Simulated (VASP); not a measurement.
# ZrS (Fm-3m) in VASP: a series of runs

Runs on ZrS. Level: PBEsol. Tasks: single point.

Program: VASP 6.6.1. These are calculated values, not measurements. Logs are shortened: lines on timing, memory, paths and dates and some standing lists are left out, and cuts for length are marked.

**1. The cell of the first run**

Symmetry: Fm-3m, No. 225, cubic system. The conventional cell has a = 5.250 Å, b = 5.250 Å, c = 5.250 Å, α = 90.00°, β = 90.00°, γ = 90.00°. Zr (site symmetry m-3m) has 6 S at 2.62 Å within 3.5 Å. S (site symmetry m-3m) has 6 Zr at 2.62 Å within 3.5 Å.

**2. Single point, PBEsol**

INCAR

```
ALGO = Normal
EDIFF = 1E-6
ENCUT = 500
GGA = PS
GGA_COMPAT = False
ISIF = 2
ISMEAR = -1
LASPH = True
LCHARG = True
LELF = True
LREAL = False
LVHAR = True
LWAVE = False
NBANDS = 16
NELM = 120
PREC = Accurate
SIGMA = 0.1
```

KPOINTS

```
k-points
0
Gamma
  10 10 10
```

POSCAR

```
ZrS
1.0
    0.0000000000      2.6250000000      2.6250000000
    2.6250000000      0.0000000000      2.6250000000
    2.6250000000      2.6250000000      0.0000000000
Zr S
1 1
Direct
    0.0000000000      0.0000000000      0.0000000000
    0.5000000000      0.5000000000      0.5000000000
```

Potentials or basis: VASP PAW PBE potentials, release 64 (Zr_sv, S).

Started as:

```console
$ cat potpaw_PBE.64/Zr_sv/POTCAR potpaw_PBE.64/S/POTCAR > POTCAR
$ mpirun -np 1 vasp_std > vasp.out
```

OUTCAR:

```text
EDIFF = 1E-6
   ENCUT = 500
   GGA = PS
   ISIF = 2
   ISMEAR = -1
   LASPH = True
   LREAL = False
   NELM = 120
   PREC = Accurate

 ion  position               nearest neighbor table
   1  0.000  0.000  0.000-   2 2.62   2 2.62   2 2.62   2 2.62   2 2.62   2 2.62
   2  0.500  0.500  0.500-   1 2.62   1 2.62   1 2.62   1 2.62   1 2.62   1 2.62

  LATTYP: Found a face centered cubic cell.
 ALAT       =     5.2500000000

  Lattice vectors:

 A1 = (   0.0000000000,   2.6250000000,   2.6250000000)
 A2 = (   2.6250000000,   0.0000000000,   2.6250000000)
 A3 = (   2.6250000000,   2.6250000000,   0.0000000000)

Analysis of symmetry for initial positions (statically):
=====================================================================
 Subroutine PRICEL returns:
 Original cell was already a primitive cell.

 Routine SETGRP: Setting up the symmetry group for a
 face centered cubic supercell.

 Subroutine GETGRP returns: Found 48 space group operations
 (whereof 48 operations were pure point group operations)
 out of a pool of 48 trial point group operations.

The static configuration has the point symmetry O_h .

Analysis of symmetry for dynamics (positions and initial velocities):
=====================================================================
 Subroutine PRICEL returns:
 Original cell was already a primitive cell.

 Routine SETGRP: Setting up the symmetry group for a
 face centered cubic supercell.

 Subroutine GETGRP returns: Found 48 space group operations
 (whereof 48 operations were pure point group operations)
 out of a pool of 48 trial point group operations.

The dynamic configuration has the point symmetry O_h .

 Subroutine INISYM returns: Found 48 space group operations
 (whereof 48 operations are pure point group operations),
 and found     1 'primitive' translations

----------------------------------------------------------------------------------------

                                     Primitive cell

  volume of cell :      36.1758

  direct lattice vectors                    reciprocal lattice vectors
     0.000000000  2.625000000  2.625000000    -0.190476190  0.190476190  0.190476190
     2.625000000  0.000000000  2.625000000     0.190476190 -0.190476190  0.190476190
     2.625000000  2.625000000  0.000000000     0.190476190  0.190476190 -0.190476190

  length of vectors
     3.712310601  3.712310601  3.712310601     0.329914440  0.329914440  0.329914440

  position of ions in fractional coordinates (direct lattice)
     0.000000000  0.000000000  0.000000000
     0.500000000  0.500000000  0.500000000

  ion indices of the primitive-cell ions
   primitive index   ion index
                 1           1
                 2           2

----------------------------------------------------------------------------------------

 KPOINTS: k-points

Automatic generation of k-mesh.
 Grid dimensions read from file:
 generate k-points for:   10   10   10

 Generating k-lattice:

  Cartesian coordinates                     Fractional coordinates (reciprocal lattice)
    -0.019047619  0.019047619  0.019047619     0.100000000  0.000000000  0.000000000
     0.019047619 -0.019047619  0.019047619     0.000000000  0.100000000  0.000000000
     0.019047619  0.019047619 -0.019047619     0.000000000  0.000000000  0.100000000

  Length of vectors
     0.032991444  0.032991444  0.032991444

  Shift w.r.t. Gamma in fractional coordinates (k-lattice)
     0.000000000  0.000000000  0.000000000

 Subroutine IBZKPT returns following result:
 ===========================================

 Found     47 irreducible k-points:

 Following reciprocal coordinates:
            Coordinates               Weight
  0.000000  0.000000  0.000000      1.000000
  0.100000  0.000000  0.000000      8.000000
  0.200000  0.000000  0.000000      8.000000
  0.300000  0.000000  0.000000      8.000000
  0.400000  0.000000  0.000000      8.000000
  0.500000  0.000000  0.000000      4.000000
[... 16 lines left out ...]
  0.300000  0.300000  0.000000      6.000000
  0.400000  0.300000  0.000000     24.000000
 [... further k-points ...]
   k-points           NKPTS =     47   k-points in BZ     NKDIM =     47   number of bands    NBANDS=     16
   number of dos      NEDOS =    301   number of ions     NIONS =      2
   total plane-waves  NPLWV =  21952
   dimension x,y,z NGX =    28 NGY =   28 NGZ =   28
   dimension x,y,z NGXF=    56 NGYF=   56 NGZF=   56
   ions per type =               1   1
   NGX,Y,Z   is equivalent  to a cutoff of  12.54, 12.54, 12.54 a.u.
   NGXF,Y,Z  is equivalent  to a cutoff of  25.08, 25.08, 25.08 a.u.
 SYSTEM =  unknown system
   PREC   = accura    normal or accurate (medium, high low for compatibility)
   ISTART =      0    job   : 0-new  1-cont  2-samecut
   ICHARG =      2    charge: 1-file 2-atom 10-const
   ISPIN  =      1    spin polarized calculation?
   LNONCOLLINEAR =      F non collinear calculations
   LSORBIT =      F    spin-orbit coupling
   LASPH  =      T    aspherical Exc in radial PAW
   ENCUT  =  500.0 eV  36.75 Ry    6.06 a.u.   6.77  6.77  6.77*2*pi/ulx,y,z
   NELM   =    120;   NELMIN=  2; NELMDL= -5     # of ELM steps
   EDIFF  = 0.1E-05   stopping-criterion for ELM
   LREAL  =      F    real-space projection
   EDIFFG = 0.1E-04   stopping-criterion for IOM
   NSW    =      0    number of steps for IOM
   IBRION =     -1    ionic relax: 0-MD 1-quasi-New 2-CG
   NFREE  =      0    steps in history (QN), initial steepest desc. (CG)
   ISIF   =      2    stress and relaxation
   ISYM   =      2    0-nonsym 1-usesym 2-fastsym
   POTIM  = 0.5000    time-step for ionic-motion
   TEBEG  =    0.0;   TEEND  =   0.0 temperature during run
   PSTRESS=    0.0 pullay stress
   NELECT =      18.0000    total number of electrons
   NUPDOWN=      -1.0000    fix difference up-down
   EMIN   =  10.00;   EMAX   =-10.00  energy-range for DOS
   EFERMI =   0.00;   METHOD = LEGACY
   ISMEAR =    -1;   SIGMA  =   0.10  broadening in eV -4-tet -1-fermi 0-gaus
   EFERMI_NEDOS =   21; number of points for ismear=-14 and -15
   IALGO  =     38    algorithm
   IMIX   =      4    mixing-type and parameters
     AMIX     =   0.40;   BMIX     =  1.00
     AMIX_MAG =   1.60;   BMIX_MAG =  1.00
  volume/ion in A,a.u.               =      18.09       122.06
  Fermi-wavevector in a.u.,A,eV,Ry     =   1.297258  2.451462 22.896950  1.682878
  Thomas-Fermi vector in A             =   2.428662
   LORBIT       =      0    0 simple, 1 ext, 2 COOP (PROOUT), +10 PAW based schemes
   GGA     = PS    functional components
   LHFCALC =     F    Hartree Fock is set to
   AEXX    =    0.0000 exact exchange contribution
   IVDW    =     0    specifies the selected vdW correction
   LEPSILON=     F    determine dielectric tensor
   LRPA    =     F    only Hartree local field effects (RPA)
 non-spin polarized calculation
  energy-cutoff  :      500.00
  volume of cell :       36.18
 maximum number of plane-waves:       941
   NGX = 13   NGY = 13   NGZ = 13

 number of electron      18.0000000 magnetization

 Free energy of the ion-electron system (eV)
  ---------------------------------------------------
  ext. energy  EPLUGINS =         0.00000000
  ---------------------------------------------------
  free energy    TOTEN  =       -16.50680676 eV

  energy without entropy =      -16.46580852  energy(sigma->0) =      -16.48630764

 E-fermi :  10.6241     XC(G=0): -11.4608

 val. band max:       10.6203514073   @ k =  -0.1000   0.1000   0.0000
 cond. band min:      10.6496648258   @ k =   0.3000   0.3000   0.0000
 fundamental gap:      0.0293134185
 Fermi energy:        10.6240987145

 k-point     1 :       0.0000    0.0000    0.0000
  band No.  band energies     occupation
      1     -39.2853      2.00000
      2     -17.2804      2.00000
      3     -17.2804      2.00000
      4     -17.2804      2.00000
      5      -5.2137      2.00000
      6       7.0914      2.00000
[... 8 lines left out ...]
     15      17.7253      0.00000
     16      22.9586      0.00000

 k-point     2 :       0.1000    0.0000    0.0000
  band No.  band energies     occupation
      1     -39.2827      2.00000
      2     -17.3152      2.00000
      3     -17.2834      2.00000
      4     -17.2834      2.00000
      5      -5.0873      2.00000
      6       6.3697      2.00000
[... 8 lines left out ...]
     15      18.1356      0.00000
     16      22.1215      0.00000

 k-point     3 :       0.2000    0.0000    0.0000
  band No.  band energies     occupation
      1     -39.2762      2.00000
      2     -17.4047      2.00000
      3     -17.2912      2.00000
      4     -17.2912      2.00000
      5      -4.7408      2.00000
      6       5.0582      2.00000
[... 8 lines left out ...]
     15      18.7170      0.00000
     16      20.9941      0.00000

 k-point     4 :       0.3000    0.0000    0.0000
  band No.  band energies     occupation
      1     -39.2681      2.00000
      2     -17.5123      2.00000
      3     -17.3008      2.00000
      4     -17.3008      2.00000
      5      -4.2704      2.00000
      6       3.8163      2.00000
[... 8 lines left out ...]
     15      18.6518      0.00000
     16      19.1630      0.00000
[... 324 lines left out ...]
 k-point    22 :      -0.2000    0.2000    0.0000
  band No.  band energies     occupation
      1     -39.2653      2.00000
      2     -17.4926      2.00000
      3     -17.3625      2.00000
      4     -17.2971      2.00000
      5      -4.2265      2.00000
      6       3.7548      2.00000
[... 8 lines left out ...]
     15      18.5538      0.00000
     16      18.9364      0.00000

 k-point    23 :       0.3000    0.3000    0.0000
  band No.  band energies     occupation
      1     -39.2626      2.00000
      2     -17.4762      2.00000
      3     -17.3516      2.00000
      4     -17.3516      2.00000
      5      -4.4009      2.00000
      6       3.8429      2.00000
[... 8 lines left out ...]
     15      18.2831      0.00000
     16      19.5498      0.00000

 k-point    24 :       0.4000    0.3000    0.0000
  band No.  band energies     occupation
      1     -39.2575      2.00000
      2     -17.5147      2.00000
      3     -17.3726      2.00000
      4     -17.3630      2.00000
      5      -4.2851      2.00000
      6       3.8563      2.00000
[... 8 lines left out ...]
     15      18.0624      0.00000
     16      19.5447      0.00000

 [... further k-points ...]

------------------------ aborting loop because EDIFF is reached ----------------------------------------

  FORCE on cell =-STRESS in cart. coord.  units (eV):
  Direction    XX          YY          ZZ          XY          YZ          ZX
  --------------------------------------------------------------------------------------
  -------------------------------------------------------------------------------------
  Total       -1.3925729     -1.3925729     -1.3925729      0.0000000      0.0000000     -0.0000000
  in kB      -61.6752051    -61.6752051    -61.6752051      0.0000000      0.0000000     -0.0000000
  external PRESSURE =     -61.6752051 kB  Pullay stress =       0.0000000 kB

 VOLUME and BASIS-vectors are now :
 -----------------------------------------------------------------------------
  energy-cutoff  :      500.00
  volume of cell :       36.18
      direct lattice vectors                 reciprocal lattice vectors
     0.000000000  2.625000000  2.625000000    -0.190476190  0.190476190  0.190476190
     2.625000000  0.000000000  2.625000000     0.190476190 -0.190476190  0.190476190
     2.625000000  2.625000000  0.000000000     0.190476190  0.190476190 -0.190476190

 POSITION                                       TOTAL-FORCE (eV/Angst)
 -----------------------------------------------------------------------------------
      0.00000      0.00000      0.00000        -0.000000     -0.000000      0.000000
      2.62500      2.62500      2.62500         0.000000      0.000000     -0.000000
 -----------------------------------------------------------------------------------
    total drift:                                0.000000      0.000000      0.000000

  FREE ENERGIE OF THE ION-ELECTRON SYSTEM (eV)
  ---------------------------------------------------
  free  energy   TOTEN  =       -16.5068067574 eV

  energy  without entropy=      -16.4658085190  energy(sigma->0) =      -16.48630764
```

It took 28 s on 1 thread of Intel Xeon 8481C, shared host; peak memory 0.17 GiB.

What came out:

* Free energy: -16.5068 eV
* Pressure: -6.2 GPa
* Band gap on the k mesh: zero (bands 9 and 10 overlap by 2.82 eV)

Caveat: the cell stands under tension; the PAW data sets were made with another functional, which shifts forces and pressure a little.

[end of part 1 of 2]

The gap in the log of VASP goes by the Fermi energy; the results here count the filled bands.